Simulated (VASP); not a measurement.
Runs of VASP 6.6.1 on AlCu3. The structure is that of space group Pm-3m (No. 221), or close to it. The cells are those of the table. 

```csv
task,cell,gap on the mesh (eV),pressure (GPa)
single point,"a = 3.631 Å, 4 atoms",none,0.7
single point,"a = 3.466 Å, 4 atoms",none,30.4
relaxation of cell and atoms,"relaxed to 30 GPa from a = 3.640 Å, 4 atoms",none,29.6
single point,"a = 3.563 Å, 4 atoms",none,(a)
single point,"a = 3.510 Å, 4 atoms",none,20.4
```

Alike in all rows: level PBEsol; potentials or basis VASP PAW PBE potentials, release 64 (Al, Cu); no spin polarisation; k mesh 5 × 5 × 5; cutoff (eV) 600; smearing fermi-dirac 0.1 eV.

Task: Fill in the values left out.

Result: (a) 10.6.

Caveats: some runs use coarse meshes; the PAW data sets were made with another functional, which shifts forces and pressure a little; the cell stands under pressure (at least some runs); the cell is relaxed towards a set pressure, so the run minimises the enthalpy, not the energy (at least some runs).

A gap of «none» marks levels without a gap at the run's occupations.

Wall times with 4 atoms in the input: PBEsol single point (4 runs), 8.4 to 11 s each; PBEsol cell relaxation, 38 s. They ran on one MPI rank of Intel Xeon 8481C. Launch command: `mpirun -np 1 vasp_std > vasp.out`. The times give a sense of scale, and aren't a controlled comparison. The hosts were shared with other jobs.
